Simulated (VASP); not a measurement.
**PbSO: single point with PBEsol**

The system is PbSO, a slab with vacuum.

```
Pb O S
1.0
     3.58403    0.00000    0.00000
    -1.79202    3.10387    0.00000
     0.00000    0.00000   29.36589
Pb O S
1 1 1
Cartesian
  0.0000 0.0000 9.2074
  0.0000 2.0692 10.1738
  1.7920 1.0346 7.6188
```

```yaml
Program: VASP 6.6.1
Task: single point
Functional: PBEsol
Potentials_or_basis: VASP PAW PBE potentials, release 64 (Pb_d, O, S)
Cutoff: 520 eV
k_mesh: 12 × 12 × 1
Occupations: fermi-dirac, width 0.02 eV
Spin: no spin polarisation
```

```
Largest force          : 0.034 eV/Å
Band gap on the k mesh : 0.18 eV
```

Forces on the atoms (eV/Å):
```
Pb   0.000  0.000 -0.034
O    0.000  0.000  0.026
S    0.000  0.000  0.008
```

Levels at points of the mesh, in eV from the valence-band top:
```csv
k point,band 11,band 12,band 13,band 14,band 15,band 16
"(0.00, 0.00, 0.00)",-1.39,0.00,0.00,0.18,4.12,6.05
"(0.50, 0.00, 0.00)",-2.20,-0.92,-0.50,0.87,4.73,6.44
```

Wall time 6.3 min on 1 thread of AMD EPYC 7R43 64-Core Processor (Zen 3), on a shared host, peak memory 0.44 GiB.

Caveat: the PAW data sets were made with another functional, which shifts forces and pressure a little; spin-orbit coupling is left out, which moves the levels of the heavy elements.
